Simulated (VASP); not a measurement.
# TiTe in VASP: settings compared

Aim: see how the results for TiTe move with the level of theory and the settings. Levels: PBE, LDA. Tasks: single point.

Program: VASP 6.6.1. These are calculated values, not measurements. Logs are shortened: lines on timing, memory, paths and dates and some standing lists are left out, and cuts for length are marked.

## 1. The cell of the first run

It takes space group Fm-3m (No. 225, cubic). Conventional cell: a = 6.220 Å, b = 6.220 Å, c = 6.220 Å, α = 90.00°, β = 90.00°, γ = 90.00°. Within 4.1 Å of Ti (site symmetry m-3m) lie 6 Te at 3.11 Å. Within 4.1 Å of Te (site symmetry m-3m) lie 6 Ti at 3.11 Å.

## 2. Single point, PBE

Contents of INCAR:

```
ALGO     = Normal         # electronic algorithm
EDIFF    = 1E-6           # SCF threshold, eV
ENCUT    = 500            # plane-wave cutoff, eV
GGA      = PE             # functional
GGA_COMPAT= F            
ISIF     = 2              # what is computed and relaxed
ISMEAR   = -1             # smearing method
LASPH    = T              # aspherical terms in the spheres
LCHARG   = F              # write CHGCAR
LREAL    = F              # projectors in reciprocal space
LWAVE    = F              # write WAVECAR
NBANDS   = 16             # bands
NELM     = 120            # most SCF steps
PREC     = Accurate       # precision mode
SIGMA    = 0.05           # smearing width, eV
```

Contents of KPOINTS:

```
k-points
0
Gamma
  8 8 8
```

Contents of POSCAR:

```
TiTe
1.0
    0.0000000000      3.1098872287      3.1098872287
    3.1098872287      0.0000000000      3.1098872287
    3.1098872287      3.1098872287      0.0000000000
Ti Te
1 1
Direct
    0.5000000000      0.5000000000      0.5000000000
    0.0000000000      0.0000000000      0.0000000000
```

Potentials or basis: VASP PAW PBE potentials, release 64 (Ti_sv, Te).

Started as:

```bash
> cat potpaw_PBE.64/Ti_sv/POTCAR potpaw_PBE.64/Te/POTCAR > POTCAR
> mpirun -np 1 vasp_std > vasp.out
```

OUTCAR:

```text
EDIFF = 1E-6
   ENCUT = 500
   GGA = PE
   ISIF = 2
   ISMEAR = -1
   LASPH = T
   LREAL = F
   NELM = 120
   PREC = Accurate

 ion  position               nearest neighbor table
   1  0.500  0.500  0.500-   2 3.11   2 3.11   2 3.11   2 3.11   2 3.11   2 3.11
   2  0.000  0.000  0.000-   1 3.11   1 3.11   1 3.11   1 3.11   1 3.11   1 3.11

  LATTYP: Found a face centered cubic cell.
 ALAT       =     6.2197744574

  Lattice vectors:

 A1 = (   0.0000000000,   3.1098872287,   3.1098872287)
 A2 = (   3.1098872287,   0.0000000000,   3.1098872287)
 A3 = (   3.1098872287,   3.1098872287,   0.0000000000)

Analysis of symmetry for initial positions (statically):
=====================================================================
 Subroutine PRICEL returns:
 Original cell was already a primitive cell.

 Routine SETGRP: Setting up the symmetry group for a
 face centered cubic supercell.

 Subroutine GETGRP returns: Found 48 space group operations
 (whereof 48 operations were pure point group operations)
 out of a pool of 48 trial point group operations.

The static configuration has the point symmetry O_h .

Analysis of symmetry for dynamics (positions and initial velocities):
=====================================================================
 Subroutine PRICEL returns:
 Original cell was already a primitive cell.

 Routine SETGRP: Setting up the symmetry group for a
 face centered cubic supercell.

 Subroutine GETGRP returns: Found 48 space group operations
 (whereof 48 operations were pure point group operations)
 out of a pool of 48 trial point group operations.

The dynamic configuration has the point symmetry O_h .

 Subroutine INISYM returns: Found 48 space group operations
 (whereof 48 operations are pure point group operations),
 and found     1 'primitive' translations

----------------------------------------------------------------------------------------

                                     Primitive cell

  volume of cell :      60.1539

  direct lattice vectors                    reciprocal lattice vectors
     0.000000000  3.109887229  3.109887229    -0.160777534  0.160777534  0.160777534
     3.109887229  0.000000000  3.109887229     0.160777534 -0.160777534  0.160777534
     3.109887229  3.109887229  0.000000000     0.160777534  0.160777534 -0.160777534

  length of vectors
     4.398044696  4.398044696  4.398044696     0.278474858  0.278474858  0.278474858

  position of ions in fractional coordinates (direct lattice)
     0.500000000  0.500000000  0.500000000
     0.000000000  0.000000000  0.000000000

  ion indices of the primitive-cell ions
   primitive index   ion index
                 1           1
                 2           2

----------------------------------------------------------------------------------------

 KPOINTS: k-points

Automatic generation of k-mesh.
 Grid dimensions read from file:
 generate k-points for:    8    8    8

 Generating k-lattice:

  Cartesian coordinates                     Fractional coordinates (reciprocal lattice)
    -0.020097192  0.020097192  0.020097192     0.125000000  0.000000000  0.000000000
     0.020097192 -0.020097192  0.020097192     0.000000000  0.125000000  0.000000000
     0.020097192  0.020097192 -0.020097192     0.000000000  0.000000000  0.125000000

  Length of vectors
     0.034809357  0.034809357  0.034809357

  Shift w.r.t. Gamma in fractional coordinates (k-lattice)
     0.000000000  0.000000000  0.000000000

 Subroutine IBZKPT returns following result:
 ===========================================

 Found     29 irreducible k-points:

 Following reciprocal coordinates:
            Coordinates               Weight
  0.000000  0.000000  0.000000      1.000000
  0.125000  0.000000  0.000000      8.000000
  0.250000  0.000000  0.000000      8.000000
  0.375000  0.000000  0.000000      8.000000
  0.500000  0.000000  0.000000      4.000000
  0.125000  0.125000  0.000000      6.000000
[... 16 lines left out ...]
  0.500000  0.250000  0.125000     48.000000
 -0.375000  0.250000  0.125000     24.000000
 [... further k-points ...]
   k-points           NKPTS =     29   k-points in BZ     NKDIM =     29   number of bands    NBANDS=     16
   number of dos      NEDOS =    301   number of ions     NIONS =      2
   total plane-waves  NPLWV =  32768
   dimension x,y,z NGX =    32 NGY =   32 NGZ =   32
   dimension x,y,z NGXF=    64 NGYF=   64 NGZF=   64
   ions per type =               1   1
   NGX,Y,Z   is equivalent  to a cutoff of  12.10, 12.10, 12.10 a.u.
   NGXF,Y,Z  is equivalent  to a cutoff of  24.19, 24.19, 24.19 a.u.
 SYSTEM =  unknown system
   PREC   = accura    normal or accurate (medium, high low for compatibility)
   ISTART =      0    job   : 0-new  1-cont  2-samecut
   ICHARG =      2    charge: 1-file 2-atom 10-const
   ISPIN  =      1    spin polarized calculation?
   LNONCOLLINEAR =      F non collinear calculations
   LSORBIT =      F    spin-orbit coupling
   LASPH  =      T    aspherical Exc in radial PAW
   ENCUT  =  500.0 eV  36.75 Ry    6.06 a.u.   8.02  8.02  8.02*2*pi/ulx,y,z
   NELM   =    120;   NELMIN=  2; NELMDL= -5     # of ELM steps
   EDIFF  = 0.1E-05   stopping-criterion for ELM
   LREAL  =      F    real-space projection
   EDIFFG = 0.1E-04   stopping-criterion for IOM
   NSW    =      0    number of steps for IOM
   IBRION =     -1    ionic relax: 0-MD 1-quasi-New 2-CG
   NFREE  =      0    steps in history (QN), initial steepest desc. (CG)
   ISIF   =      2    stress and relaxation
   ISYM   =      2    0-nonsym 1-usesym 2-fastsym
   POTIM  = 0.5000    time-step for ionic-motion
   TEBEG  =    0.0;   TEEND  =   0.0 temperature during run
   PSTRESS=    0.0 pullay stress
   NELECT =      18.0000    total number of electrons
   NUPDOWN=      -1.0000    fix difference up-down
   EMIN   =  10.00;   EMAX   =-10.00  energy-range for DOS
   EFERMI =   0.00;   METHOD = LEGACY
   ISMEAR =    -1;   SIGMA  =   0.05  broadening in eV -4-tet -1-fermi 0-gaus
   EFERMI_NEDOS =   21; number of points for ismear=-14 and -15
   IALGO  =     38    algorithm
   IMIX   =      4    mixing-type and parameters
     AMIX     =   0.40;   BMIX     =  1.00
     AMIX_MAG =   1.60;   BMIX_MAG =  1.00
  volume/ion in A,a.u.               =      30.08       202.97
  Fermi-wavevector in a.u.,A,eV,Ry     =   1.094992  2.069235 16.313493  1.199008
  Thomas-Fermi vector in A             =   2.231307
   LORBIT       =      0    0 simple, 1 ext, 2 COOP (PROOUT), +10 PAW based schemes
   GGA     = PE    functional components
   LHFCALC =     F    Hartree Fock is set to
   AEXX    =    0.0000 exact exchange contribution
   IVDW    =     0    specifies the selected vdW correction
   LEPSILON=     F    determine dielectric tensor
   LRPA    =     F    only Hartree local field effects (RPA)
 non-spin polarized calculation
  energy-cutoff  :      500.00
  volume of cell :       60.15
 maximum number of plane-waves:      1542
   NGX = 17   NGY = 17   NGZ = 17

 number of electron      18.0000000 magnetization

 Free energy of the ion-electron system (eV)
  ---------------------------------------------------
  ext. energy  EPLUGINS =         0.00000000
  ---------------------------------------------------
  free energy    TOTEN  =       -10.92926888 eV

  energy without entropy =      -10.88229286  energy(sigma->0) =      -10.90578087

 E-fermi :   6.1124     XC(G=0):  -9.3030

 val. band max:        6.1120124882   @ k =   0.1250   0.1250   0.0000
 cond. band min:       6.1277340126   @ k =   0.5000   0.5000   0.0000
 fundamental gap:      0.0157215245
 Fermi energy:         6.1124179162

 k-point     1 :       0.0000    0.0000    0.0000
  band No.  band energies     occupation
      1     -51.8958      2.00000
      2     -28.1586      2.00000
      3     -28.1586      2.00000
      4     -28.1586      2.00000
      5      -6.1988      2.00000
      6       4.6050      2.00000
[... 8 lines left out ...]
     15      13.0388      0.00000
     16      13.2447      0.00000

 k-point     2 :       0.1250    0.0000    0.0000
  band No.  band energies     occupation
      1     -51.8958      2.00000
      2     -28.1597      2.00000
      3     -28.1587      2.00000
      4     -28.1587      2.00000
      5      -6.1005      2.00000
      6       3.5969      2.00000
[... 8 lines left out ...]
     15      12.0030      0.00000
     16      12.8942      0.00000

 k-point     3 :       0.2500    0.0000    0.0000
  band No.  band energies     occupation
      1     -51.8957      2.00000
      2     -28.1623      2.00000
      3     -28.1589      2.00000
      4     -28.1589      2.00000
      5      -5.8407      2.00000
      6       2.1745      2.00000
[... 8 lines left out ...]
     15      11.6433      0.00000
     16      11.7352      0.00000

 k-point     4 :       0.3750    0.0000    0.0000
  band No.  band energies     occupation
      1     -51.8955      2.00000
      2     -28.1649      2.00000
      3     -28.1591      2.00000
      4     -28.1591      2.00000
      5      -5.5391      2.00000
      6       1.1054      2.00000
[... 8 lines left out ...]
     15      10.6849      0.00000
     16      10.6849      0.00000
[... 324 lines left out ...]
 k-point    22 :       0.3750    0.2500    0.1250
  band No.  band energies     occupation
      1     -51.8956      2.00000
      2     -28.1628      2.00000
      3     -28.1604      2.00000
      4     -28.1593      2.00000
      5      -5.6622      2.00000
      6       1.8584      2.00000
[... 8 lines left out ...]
     15      10.4522      0.00000
     16      11.3747      0.00000

 k-point    23 :       0.5000    0.2500    0.1250
  band No.  band energies     occupation
      1     -51.8955      2.00000
      2     -28.1642      2.00000
      3     -28.1611      2.00000
      4     -28.1597      2.00000
      5      -5.4308      2.00000
      6       1.3529      2.00000
[... 8 lines left out ...]
     15      10.0849      0.00000
     16      11.6713      0.00000

 k-point    24 :      -0.3750    0.2500    0.1250
  band No.  band energies     occupation
      1     -51.8954      2.00000
      2     -28.1649      2.00000
      3     -28.1612      2.00000
      4     -28.1599      2.00000
      5      -5.3261      2.00000
      6       1.1376      2.00000
[... 8 lines left out ...]
     15       9.9717      0.00000
     16      11.8702      0.00000

 [... further k-points ...]

------------------------ aborting loop because EDIFF is reached ----------------------------------------

  FORCE on cell =-STRESS in cart. coord.  units (eV):
  Direction    XX          YY          ZZ          XY          YZ          ZX
  --------------------------------------------------------------------------------------
  -------------------------------------------------------------------------------------
  Total       -4.3800737     -4.3800737     -4.3800737      0.0000000      0.0000000      0.0000000
  in kB     -116.6616418   -116.6616418   -116.6616418      0.0000000      0.0000000      0.0000000
  external PRESSURE =    -116.6616418 kB  Pullay stress =       0.0000000 kB

 VOLUME and BASIS-vectors are now :
 -----------------------------------------------------------------------------
  energy-cutoff  :      500.00
  volume of cell :       60.15
      direct lattice vectors                 reciprocal lattice vectors
     0.000000000  3.109887229  3.109887229    -0.160777534  0.160777534  0.160777534
     3.109887229  0.000000000  3.109887229     0.160777534 -0.160777534  0.160777534
     3.109887229  3.109887229  0.000000000     0.160777534  0.160777534 -0.160777534

 POSITION                                       TOTAL-FORCE (eV/Angst)
 -----------------------------------------------------------------------------------
      3.10989      3.10989      3.10989         0.000000     -0.000000      0.000000
      0.00000      0.00000      0.00000        -0.000000      0.000000     -0.000000
 -----------------------------------------------------------------------------------
    total drift:                                0.000000     -0.000000      0.000000

  FREE ENERGIE OF THE ION-ELECTRON SYSTEM (eV)
  ---------------------------------------------------
  free  energy   TOTEN  =       -10.9292688812 eV

  energy  without entropy=      -10.8822928585  energy(sigma->0) =      -10.90578087
```

It used 16 s of CPU time on 1 thread of Intel Xeon 6975P-C, with other jobs on the host.

Results:

| Item | Value |
| --- | --- |
| Free energy | -10.9293 eV |
| Pressure | -11.7 GPa |
| Band gap on the k mesh | zero (band 9 reaches 6.35 eV, above the bottom of band 10 at 5.70 eV) |

Caveat: spin-orbit coupling is left out, which moves the levels of the heavy elements.

[end of part 1 of 2]
